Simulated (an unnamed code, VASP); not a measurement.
## AlP: VASP beside the unnamed code

INCAR

```
PREC     = Accurate       # precision mode
ENCUT    = 500            # plane-wave cutoff, eV
EDIFF    = 1E-6           # SCF threshold, eV
ISMEAR   = 1              # smearing method
SIGMA    = 0.05           # smearing width, eV
LREAL    = False          # projectors in reciprocal space
LASPH    = True           # aspherical terms in the spheres
NELM     = 120            # most SCF steps
ALGO     = Normal         # electronic algorithm
ISIF     = 2              # what is computed and relaxed
LWAVE    = False          # write WAVECAR
LCHARG   = True           # write CHGCAR
GGA      = RP             # functional
IVDW     = 12             # dispersion correction
LELF     = True           # ELF
LVHAR    = True         
NBANDS   = 11             # bands
GGA_COMPAT= False
```

File KPOINTS:

```
Automatic mesh
0
Gamma
  8 8 8
```

Contents of POSCAR:

```
AlP
1.0
    0.0000000000      2.7613659551      2.7613659551
    2.7613659551      0.0000000000      2.7613659551
    2.7613659551      2.7613659551      0.0000000000
P Al
1 1
Direct
    0.7500000000      0.7500000000      0.7500000000
    0.0000000000      0.0000000000      0.0000000000
```

input.yaml

```yaml
crystal:
  lattice:
    - [0.0, 2.7613659551, 2.7613659551]
    - [2.7613659551, 0.0, 2.7613659551]
    - [2.7613659551, 2.7613659551, 0.0]
  atoms:
    - { symbol: P, position: [0.75, 0.75, 0.75] }
    - { symbol: Al, position: [0.0, 0.0, 0.0] }
hamiltonian:
  xc: rpbe
  pseudopotentials: { kind: paw }
  dispersion: d3bj
kpoints:
  mp_grid: { grid: [8, 8, 8] }
scf:
  occupations: { method: cold, width: 0.05 }
output:
  forces: true
  stress: true
  eigenvalues: true
```

Alike in both runs: task single point; functional RPBE; dispersion D3(BJ); k mesh 8 × 8 × 8; no spin polarisation.

|  | VASP | unnamed code |
| --- | --- | --- |
| version | VASP 6.6.1 | unnamed code |
| potentials or method | VASP PAW PBE potentials, release 64 (P, Al) | unnamed-code PAW |
| plane-wave cutoff (eV) | 500 | 420 |
| occupations | methfessel-paxton of order 1, width 0.05 eV | cold, width 0.05 eV |
| valence electrons in the cell | 8 | 8 |

```tsv
	VASP	unnamed code	unnamed code less VASP
gap on the k mesh at the Fermi level (eV)	1.73	1.73	+0.004
least direct gap on the mesh (eV)	3.16	3.16	+0.001
pressure (GPa)	-9.1	-8.9	+0.22
```

VASP's potentials were made for PBE, not for RPBE.

Cost of the runs:

|  | VASP | unnamed code |
| --- | --- | --- |
| wall time | not given | 1.2 s |
| run on | 1 core | 1 thread |
| processor | Intel Xeon 8259CL | Arm Neoverse V2 |
| launch command | `mpirun -np 1 vasp_std > vasp.out` | `dft run input.yaml --threads 1 --pin off --max-ram 2560MiB --backend cpu --events-out ev --progress --plain --runs-dir out` |

Each time is that of a single run on a shared host, so it is rough. A time includes anything else that the run computed. The unnamed code was a development build. These times show the scale of the cost.
